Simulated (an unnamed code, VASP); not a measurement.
One calculation of Cu, two programs

Contents of INCAR:

```
SYSTEM = Cu
PREC     = Accurate       ! precision mode
ENCUT    = 600            ! plane-wave cutoff, eV
EDIFF    = 1E-6           ! SCF threshold, eV
ISMEAR   = -1             ! smearing method
SIGMA    = 0.05           ! smearing width, eV
LREAL    = .False.        ! projectors in reciprocal space
LASPH    = .True.         ! aspherical terms in the spheres
NELM     = 80             ! most SCF steps
ALGO     = Fast           ! electronic algorithm
ISIF     = 3              ! what is computed and relaxed
LWAVE    = .False.        ! write WAVECAR
LCHARG   = .False.        ! write CHGCAR
GGA      = PS             ! functional
IBRION   = 2              ! ionic algorithm
NSW      = 60             ! ionic steps
EDIFFG   = -0.01          ! ionic threshold
```

Contents of KPOINTS:

```
Automatic mesh
0
Gamma
  12 12 4
  0 0 0
```

POSCAR

```
Cu
1.0
    2.5307640267      0.0000000000      0.0000000000
   -1.2653820134      2.1917059381      0.0000000000
    0.0000000000      0.0000000000      8.2618150800
Cu
4
Direct
    0.6666666667      0.3333333333      0.7500000000
    0.0000000000      0.0000000000      0.5000000000
    0.3333333333      0.6666666667      0.2500000000
    0.0000000000      0.0000000000      0.0000000000
```

The input input.yaml:

```yaml
crystal:
  lattice:
    - [2.5307640267, 0.0, 0.0]
    - [-1.2653820134, 2.1917059381, 0.0]
    - [0.0, 0.0, 8.26181508]
  atoms:
    - { symbol: Cu, position: [0.6666666667, 0.3333333333, 0.75] }
    - { symbol: Cu, position: [0.0, 0.0, 0.5] }
    - { symbol: Cu, position: [0.3333333333, 0.6666666667, 0.25] }
    - { symbol: Cu, position: [0.0, 0.0, 0.0] }
hamiltonian:
  xc: pbesol
  pseudopotentials: { kind: paw }
kpoints:
  mp_grid: { grid: [12, 12, 4] }
scf:
  occupations: { method: fermi_dirac, width: 0.05 }
output:
  forces: true
  stress: true
  eigenvalues: true
relax:
  f_tol: 0.01
  max_steps: 40
  cell: { stress_tol: 0.05 }
```

Alike in both runs: task relaxation of cell and atoms; functional PBEsol; k mesh 12 × 12 × 4; occupations fermi-dirac, width 0.05 eV; no spin polarisation.

```csv
,VASP,unnamed code
version,VASP 6.6.1,unnamed code
potentials or method,"VASP PAW PBE potentials, release 64 (Cu)",unnamed-code PAW
plane-wave cutoff (eV),600,420
valence electrons in the cell,44,76
```

|  | VASP | unnamed code | unnamed code less VASP |
| --- | --- | --- | --- |
| gap on the k mesh at the Fermi level, each at its own relaxed structure (eV) | none | none | - |
| relaxed volume (Å³/atom) | 11.38 | 11.32 | -0.058 |
| relaxed length of the cell vector where the two differ most in proportion (Å) | 2.528 | 2.523 | -0.0045 |

VASP's potentials were made for PBE, not for PBEsol. A gap of «none» marks a metal or a gap that the smearing closes. VASP's potentials hold 44 valence electrons a cell and the unnamed code's 76, so a difference there can come from the potentials and not from the codes.

Noted on the unnamed code's run: the plane-wave basis is chosen anew once the cell has moved, so the energies of steps on either side of that aren't comparable.

How long it took:

- unnamed code: 18 s of wall time on 2 threads of an Arm Neoverse V2, started by `dft run input.yaml --threads 2 --pin off --max-ram 5632MiB --backend cpu --events-out ev --progress --plain --runs-dir out`.

Each time is that of a single run on a shared host, so it is rough. The unnamed code's time covers its whole relaxation, of 5 steps. The unnamed code was a development build.
